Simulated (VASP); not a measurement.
# TiTeSe (single layer cut from the bulk crystal) in VASP: single point with PBE

Aim: the single point of TiTeSe (single layer cut from the bulk crystal) with PBE.

All numbers are computed with VASP 6.6.1; they aren't measurements. Logs are shortened: lines on timing, memory, paths and dates and some standing lists are left out, and cuts for length are marked.

### 1 The cell of the first run

The cell holds a slab with vacuum, 3 atoms: a = 3.685 Å, b = 3.685 Å, c = 16.198 Å, α = 90.00°, β = 90.00°, γ = 120.00°.

### 2 Single point, PBE

File INCAR:

```
PREC     = Accurate       # precision mode
ENCUT    = 400            # plane-wave cutoff, eV
EDIFF    = 1E-6           # SCF threshold, eV
ISMEAR   = 0              # smearing method
SIGMA    = 0.05           # smearing width, eV
LREAL    = F              # projectors in reciprocal space
LASPH    = T              # aspherical terms in the spheres
NELM     = 120            # most SCF steps
ALGO     = Normal         # electronic algorithm
ISIF     = 2              # what is computed and relaxed
LWAVE    = F              # write WAVECAR
LCHARG   = F              # write CHGCAR
GGA      = PE             # functional
NBANDS   = 19             # bands
GGA_COMPAT= F            
NELMDL   = -8
```

File KPOINTS:

```
regular mesh
0
Gamma
  24 24 1
```

File POSCAR:

```
TiTeSe
1.0
    3.6851279100      0.0000000000      0.0000000000
   -1.8425639600      3.1914143900      0.0000000000
    0.0000000000      0.0000000000     16.1982832500
Ti Te Se
1 1 1
Direct
    0.0000000000      0.0000000000      0.4869226600
    0.6666666700      0.3333333300      0.5987229100
    0.3333333300      0.6666666700      0.4012770900
```

Potentials or basis: VASP PAW PBE potentials, release 64 (Ti_sv, Te, Se).

On the command line:

```
$ cat potpaw_PBE.64/Ti_sv/POTCAR potpaw_PBE.64/Te/POTCAR potpaw_PBE.64/Se/POTCAR > POTCAR
$ mpirun -np 1 vasp_std > vasp.out
```

OUTCAR:

```text
PREC = Accurate
   ENCUT = 400
   EDIFF = 1E-6
   ISMEAR = 0
   LREAL = F
   LASPH = T
   NELM = 120
   ISIF = 2
   GGA = PE
   NELMDL = -8

 ion  position               nearest neighbor table
   1  0.000  0.000  0.487-   3 2.54   3 2.54   3 2.54   2 2.79   2 2.79   2 2.79
   2  0.667  0.333  0.599-   1 2.79   1 2.79   1 2.79
   3  0.333  0.667  0.401-   1 2.54   1 2.54   1 2.54

  LATTYP: Found a hexagonal cell.
 ALAT       =     3.6851279100
 C/A-ratio  =     4.3955823639

  Lattice vectors:

 A1 = (   3.6851279100,   0.0000000000,   0.0000000000)
 A2 = (  -1.8425639600,   3.1914143900,   0.0000000000)
 A3 = (   0.0000000000,   0.0000000000,  16.1982832500)

Analysis of symmetry for initial positions (statically):
=====================================================================
 Subroutine PRICEL returns:
 Original cell was already a primitive cell.

 Routine SETGRP: Setting up the symmetry group for a
 hexagonal supercell.

 Subroutine GETGRP returns: Found  6 space group operations
 (whereof  6 operations were pure point group operations)
 out of a pool of 24 trial point group operations.

The static configuration has the point symmetry C_3v.

Analysis of symmetry for dynamics (positions and initial velocities):
=====================================================================
 Subroutine PRICEL returns:
 Original cell was already a primitive cell.

 Routine SETGRP: Setting up the symmetry group for a
 hexagonal supercell.

 Subroutine GETGRP returns: Found  6 space group operations
 (whereof  6 operations were pure point group operations)
 out of a pool of 24 trial point group operations.

The dynamic configuration has the point symmetry C_3v.

 Subroutine INISYM returns: Found  6 space group operations
 (whereof  6 operations are pure point group operations),
 and found     1 'primitive' translations

----------------------------------------------------------------------------------------

                                     Primitive cell

  volume of cell :     190.5043

  direct lattice vectors                    reciprocal lattice vectors
     3.685127910  0.000000000  0.000000000     0.271361001  0.156670347  0.000000000
    -1.842563960  3.191414390  0.000000000     0.000000000  0.313340694  0.000000000
     0.000000000  0.000000000 16.198283250     0.000000000  0.000000000  0.061734937

  length of vectors
     3.685127910  3.685127916 16.198283250     0.313340695  0.313340694  0.061734937

  position of ions in fractional coordinates (direct lattice)
     0.000000000  0.000000000  0.486922660
     0.666666670  0.333333330  0.598722910
     0.333333330  0.666666670  0.401277090

  ion indices of the primitive-cell ions
   primitive index   ion index
                 1           1
                 2           2
                 3           3

----------------------------------------------------------------------------------------

 KPOINTS: regular mesh

Automatic generation of k-mesh.
 Grid dimensions read from file:
 generate k-points for:   24   24    1

 Generating k-lattice:

  Cartesian coordinates                     Fractional coordinates (reciprocal lattice)
     0.011306708  0.006527931  0.000000000     0.041666667  0.000000000  0.000000000
     0.000000000  0.013055862  0.000000000     0.000000000  0.041666667  0.000000000
     0.000000000  0.000000000  0.061734937     0.000000000  0.000000000  1.000000000

  Length of vectors
     0.013055862  0.013055862  0.061734937

  Shift w.r.t. Gamma in fractional coordinates (k-lattice)
     0.000000000  0.000000000  0.000000000

 Subroutine IBZKPT returns following result:
 ===========================================

 Found     61 irreducible k-points:

 Following reciprocal coordinates:
            Coordinates               Weight
  0.000000  0.000000  0.000000      1.000000
  0.041667  0.000000  0.000000      6.000000
  0.083333  0.000000  0.000000      6.000000
  0.125000 -0.000000  0.000000      6.000000
  0.166667  0.000000  0.000000      6.000000
  0.208333  0.000000  0.000000      6.000000
[... 16 lines left out ...]
  0.416667  0.041667  0.000000     12.000000
  0.458333  0.041667  0.000000     12.000000
 [... further k-points ...]
   k-points           NKPTS =     61   k-points in BZ     NKDIM =     61   number of bands    NBANDS=     19
   number of dos      NEDOS =    301   number of ions     NIONS =      3
   total plane-waves  NPLWV =  62208
   dimension x,y,z NGX =    24 NGY =   24 NGZ =  108
   dimension x,y,z NGXF=    48 NGYF=   48 NGZF=  216
   ions per type =               1   1   1
   NGX,Y,Z   is equivalent  to a cutoff of  10.83, 10.83, 11.08 a.u.
   NGXF,Y,Z  is equivalent  to a cutoff of  21.65, 21.65, 22.17 a.u.
 SYSTEM =  unknown system
   PREC   = accura    normal or accurate (medium, high low for compatibility)
   ISTART =      0    job   : 0-new  1-cont  2-samecut
   ICHARG =      2    charge: 1-file 2-atom 10-const
   ISPIN  =      1    spin polarized calculation?
   LNONCOLLINEAR =      F non collinear calculations
   LSORBIT =      F    spin-orbit coupling
   LASPH  =      T    aspherical Exc in radial PAW
   ENCUT  =  400.0 eV  29.40 Ry    5.42 a.u.   6.01  6.01 26.42*2*pi/ulx,y,z
   NELM   =    120;   NELMIN=  2; NELMDL= -8     # of ELM steps
   EDIFF  = 0.1E-05   stopping-criterion for ELM
   LREAL  =      F    real-space projection
   EDIFFG = 0.1E-04   stopping-criterion for IOM
   NSW    =      0    number of steps for IOM
   IBRION =     -1    ionic relax: 0-MD 1-quasi-New 2-CG
   NFREE  =      0    steps in history (QN), initial steepest desc. (CG)
   ISIF   =      2    stress and relaxation
   ISYM   =      2    0-nonsym 1-usesym 2-fastsym
   POTIM  = 0.5000    time-step for ionic-motion
   TEBEG  =    0.0;   TEEND  =   0.0 temperature during run
   PSTRESS=    0.0 pullay stress
   NELECT =      24.0000    total number of electrons
   NUPDOWN=      -1.0000    fix difference up-down
   EMIN   =  10.00;   EMAX   =-10.00  energy-range for DOS
   EFERMI =   0.00;   METHOD = LEGACY
   ISMEAR =     0;   SIGMA  =   0.05  broadening in eV -4-tet -1-fermi 0-gaus
   EFERMI_NEDOS =   21; number of points for ismear=-14 and -15
   IALGO  =     38    algorithm
   IMIX   =      4    mixing-type and parameters
     AMIX     =   0.40;   BMIX     =  1.00
     AMIX_MAG =   1.60;   BMIX_MAG =  1.00
  volume/ion in A,a.u.               =      63.50       428.53
  Fermi-wavevector in a.u.,A,eV,Ry     =   0.820686  1.550872  9.163870  0.673525
  Thomas-Fermi vector in A             =   1.931712
   LORBIT       =      0    0 simple, 1 ext, 2 COOP (PROOUT), +10 PAW based schemes
   GGA     = PE    functional components
   LHFCALC =     F    Hartree Fock is set to
   AEXX    =    0.0000 exact exchange contribution
   IVDW    =     0    specifies the selected vdW correction
   LEPSILON=     F    determine dielectric tensor
   LRPA    =     F    only Hartree local field effects (RPA)
 non-spin polarized calculation
 Gauss-broadening in eV      SIGMA  =   0.05
  energy-cutoff  :      400.00
  volume of cell :      190.50
 maximum number of plane-waves:      3516
   NGX = 13   NGY = 13   NGZ = 53

 number of electron      23.9999990 magnetization

 Free energy of the ion-electron system (eV)
  ---------------------------------------------------
  ext. energy  EPLUGINS =         0.00000000
  ---------------------------------------------------
  free energy    TOTEN  =       -17.22341238 eV

  energy without entropy =      -17.22145049  energy(sigma->0) =      -17.22243143

 E-fermi :  -0.7339     XC(G=0):  -4.4720

 val. band max:       -0.7375700441   @ k =   0.0417   0.0417   0.0000
 cond. band min:      -0.7312820528   @ k =   0.3750  -0.0000   0.0000
 fundamental gap:      0.0062879913
 Fermi energy:        -0.7339266049

 k-point     1 :       0.0000    0.0000    0.0000
  band No.  band energies     occupation
      1     -58.4579      2.00000
      2     -34.7068      2.00000
      3     -34.7068      2.00000
      4     -34.6741      2.00000
      5     -14.1645      2.00000
      6     -12.3975      2.00000
[... 11 lines left out ...]
     18       3.2964      0.00000
     19       4.0512      0.00000

 k-point     2 :       0.0417    0.0000    0.0000
  band No.  band energies     occupation
      1     -58.4578      2.00000
      2     -34.7078      2.00000
      3     -34.7070      2.00000
      4     -34.6739      2.00000
      5     -14.1512      2.00000
      6     -12.3829      2.00000
[... 11 lines left out ...]
     18       3.3457      0.00000
     19       4.0779      0.00000

 k-point     3 :       0.0833    0.0000    0.0000
  band No.  band energies     occupation
      1     -58.4576      2.00000
      2     -34.7107      2.00000
      3     -34.7077      2.00000
      4     -34.6733      2.00000
      5     -14.1121      2.00000
      6     -12.3395      2.00000
[... 11 lines left out ...]
     18       3.4700      0.00000
     19       4.1554      0.00000

 k-point     4 :       0.1250   -0.0000    0.0000
  band No.  band energies     occupation
      1     -58.4574      2.00000
      2     -34.7152      2.00000
      3     -34.7087      2.00000
      4     -34.6723      2.00000
      5     -14.0493      2.00000
      6     -12.2679      2.00000
[... 11 lines left out ...]
     18       3.6393      0.00000
     19       4.2777      0.00000

 k-point     5 :       0.1667    0.0000    0.0000
  band No.  band energies     occupation
      1     -58.4570      2.00000
      2     -34.7211      2.00000
      3     -34.7101      2.00000
      4     -34.6710      2.00000
      5     -13.9661      2.00000
      6     -12.1694      2.00000
[... 11 lines left out ...]
     18       3.8403      0.00000
     19       4.4352      0.00000

 k-point     6 :       0.2083    0.0000    0.0000
  band No.  band energies     occupation
      1     -58.4565      2.00000
      2     -34.7280      2.00000
      3     -34.7116      2.00000
      4     -34.6696      2.00000
      5     -13.8676      2.00000
      6     -12.0463      2.00000
[... 11 lines left out ...]
     18       4.0686      0.00000
     19       4.6084      0.00000

 k-point     7 :       0.2500   -0.0000    0.0000
  band No.  band energies     occupation
      1     -58.4559      2.00000
      2     -34.7353      2.00000
      3     -34.7133      2.00000
      4     -34.6680      2.00000
      5     -13.7597      2.00000
      6     -11.9020      2.00000
[... 11 lines left out ...]
     18       4.3097      0.00000
     19       4.7501      0.00000

 k-point     8 :       0.2917    0.0000    0.0000
  band No.  band energies     occupation
      1     -58.4554      2.00000
      2     -34.7427      2.00000
      3     -34.7150      2.00000
      4     -34.6664      2.00000
      5     -13.6495      2.00000
      6     -11.7426      2.00000
[... 256 lines left out ...]
 k-point    20 :       0.2917    0.0417    0.0000
  band No.  band energies     occupation
      1     -58.4551      2.00000
      2     -34.7462      2.00000
      3     -34.7162      2.00000
      4     -34.6656      2.00000
      5     -13.5903      2.00000
      6     -11.6507      2.00000
[... 11 lines left out ...]
     18       4.5010      0.00000
     19       4.9743      0.00000

 k-point    21 :       0.3333    0.0417    0.0000
  band No.  band energies     occupation
      1     -58.4546      2.00000
      2     -34.7524      2.00000
      3     -34.7178      2.00000
      4     -34.6642      2.00000
      5     -13.4921      2.00000
      6     -11.4870      2.00000
[... 11 lines left out ...]
     18       4.3439      0.00000
     19       5.1576      0.00000

 k-point    22 :       0.3750    0.0417    0.0000
  band No.  band energies     occupation
      1     -58.4543      2.00000
      2     -34.7575      2.00000
      3     -34.7190      2.00000
      4     -34.6631      2.00000
      5     -13.4106      2.00000
      6     -11.3380      2.00000
[... 11 lines left out ...]
     18       4.1894      0.00000
     19       4.9380      0.00000

 k-point    23 :       0.4167    0.0417    0.0000
  band No.  band energies     occupation
      1     -58.4540      2.00000
      2     -34.7611      2.00000
      3     -34.7199      2.00000
      4     -34.6623      2.00000
      5     -13.3523      2.00000
      6     -11.2222      2.00000
[... 11 lines left out ...]
     18       4.1105      0.00000
     19       4.7339      0.00000

 k-point    24 :       0.4583    0.0417    0.0000
  band No.  band energies     occupation
      1     -58.4539      2.00000
      2     -34.7630      2.00000
      3     -34.7203      2.00000
      4     -34.6619      2.00000
      5     -13.3218      2.00000
      6     -11.1584      2.00000
[... 11 lines left out ...]
     18       4.0956      0.00000
     19       4.6158      0.00000

 [... further k-points ...]
[... 5 lines left out ...]
  --------------------------------------------------------------------------------------
  -------------------------------------------------------------------------------------
  Total       -0.1560616     -0.1560616      0.5682581      0.0000000     -0.0000000     -0.0000000
  in kB       -1.3125078     -1.3125078      4.7791592      0.0000000     -0.0000000     -0.0000000
  external PRESSURE =       0.7180478 kB  Pullay stress =       0.0000000 kB

 VOLUME and BASIS-vectors are now :
 -----------------------------------------------------------------------------
  energy-cutoff  :      400.00
  volume of cell :      190.50
      direct lattice vectors                 reciprocal lattice vectors
     3.685127910  0.000000000  0.000000000     0.271361001  0.156670347  0.000000000
    -1.842563960  3.191414390  0.000000000     0.000000000  0.313340694  0.000000000
     0.000000000  0.000000000 16.198283250     0.000000000  0.000000000  0.061734937

 POSITION                                       TOTAL-FORCE (eV/Angst)
 -----------------------------------------------------------------------------------
      0.00000      0.00000      7.88731        -0.000000      0.000000     -0.132898
      1.84256      1.06380      9.69828         0.000000      0.000000      0.261543
     -0.00000      2.12761      6.50000         0.000000     -0.000000     -0.128645
 -----------------------------------------------------------------------------------
    total drift:                                0.000001     -0.000001      0.001052

  FREE ENERGIE OF THE ION-ELECTRON SYSTEM (eV)
  ---------------------------------------------------
  free  energy   TOTEN  =       -17.2234123770 eV

  energy  without entropy=      -17.2214504856  energy(sigma->0) =      -17.22243143
```

Wall time 6.3 min (1 thread of Intel Xeon 8259CL, shared host); peak memory 0.35 GiB.

Results:

```
Free energy            : -17.2234 eV
Largest force          : 0.262 eV/Å
Band gap on the k mesh : zero (band 12 reaches -0.48 eV, above the bottom of band 13 at -0.78 eV)
```

Forces on the atoms (eV/Å):
```
Ti   0.000  0.000 -0.133
Te   0.000  0.000  0.262
Se   0.000  0.000 -0.129
```

Caveat: spin-orbit coupling is left out, which moves the levels of the heavy elements.
